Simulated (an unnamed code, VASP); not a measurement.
## Two plane-wave programs on MgO

The input POSCAR:

```
MgO
1.0
    2.6233491278      0.0000000000      0.0000000000
    0.0000000000      2.6233491278      0.0000000000
    0.0000000000      0.0000000000      2.6233491278
Mg O
1 1
Direct
    0.0000000000      0.0000000000      0.0000000000
    0.5000000000      0.5000000000      0.5000000000
```

Contents of INCAR.step1:

```
  ALGO = Normal
  EDIFF = 1E-5
  ENCUT = 920
  GGA = PE
  GGA_COMPAT = F
  ISMEAR = -1
  LASPH = T
  LCHARG = F
  LREAL = F
  LWAVE = T
  NBANDS = 15
  NELM = 120
  PREC = Accurate
  SIGMA = 0.05
```

The input INCAR.step2:

```
  ALGO = Normal
  EDIFF = 1E-6
  ENCUT = 920
  GGA_COMPAT = F
  ISIF = 2
  ISMEAR = -1
  ISTART = 1
  LASPH = T
  LCHARG = F
  LMIXTAU = T
  LREAL = F
  LWAVE = F
  METAGGA = R2SCAN
  NBANDS = 15
  NELM = 120
  PREC = Accurate
  SIGMA = 0.05
```

File KPOINTS:

```
k-points
0
Gamma
  6 6 6
```

Input for the unnamed code:

```yaml
crystal:
  lattice:
    - [2.6233491278, 0.0, 0.0]
    - [0.0, 2.6233491278, 0.0]
    - [0.0, 0.0, 2.6233491278]
  atoms:
    - { symbol: Mg, position: [0.0, 0.0, 0.0] }
    - { symbol: O, position: [0.5, 0.5, 0.5] }
kpoints:
  mp_grid: { grid: [6, 6, 6] }
hamiltonian:
  xc: r2scan
scf:
  occupations: { method: fermi_dirac, width: 0.05 }
  n_extra_bands: 4
output:
  forces: true
  stress: true
  eigenvalues: true
```

Alike in both runs: task single point; functional r2SCAN; k mesh 6 × 6 × 6; occupations fermi-dirac, width 0.05 eV; no spin polarisation.

|  | VASP | unnamed code |
| --- | --- | --- |
| version | VASP 6.6.1 | unnamed code |
| potentials or method | VASP PAW PBE potentials, release 64 (Mg_sv, O) | plane waves |
| plane-wave cutoff (eV) | 920 | 500 |
| valence electrons in the cell | 16 | 16 |

The unnamed code gave:

```
gap on the k mesh at the Fermi level (eV) : 3.49
pressure (GPa)                            : 0.0
```

What did VASP give for the same quantities?

gap on the k mesh at the Fermi level (eV): 3.51; pressure (GPa): 0.7.

VASP's potentials were made for PBE, not for r2SCAN.

Cost of the runs:

|  | unnamed code | VASP |
| --- | --- | --- |
| wall time | 3.2 s | not given |
| run on | 4 threads | 1 core |
| processor | Intel Xeon at 2.5 GHz (Skylake/Cascade Lake) | Intel Xeon Platinum 8259CL (Skylake/Cascade Lake) |
| launch command | `dft run input.yaml --threads 4 --pin off --max-ram 3686MiB --backend cpu --events-out ev --progress --plain --runs-dir out` | `mpirun -np 1 vasp_std > vasp.out` |

Each time is that of a single run on a shared host, so it is rough. A run may also have computed things that aren't shown. The unnamed code was a development build.
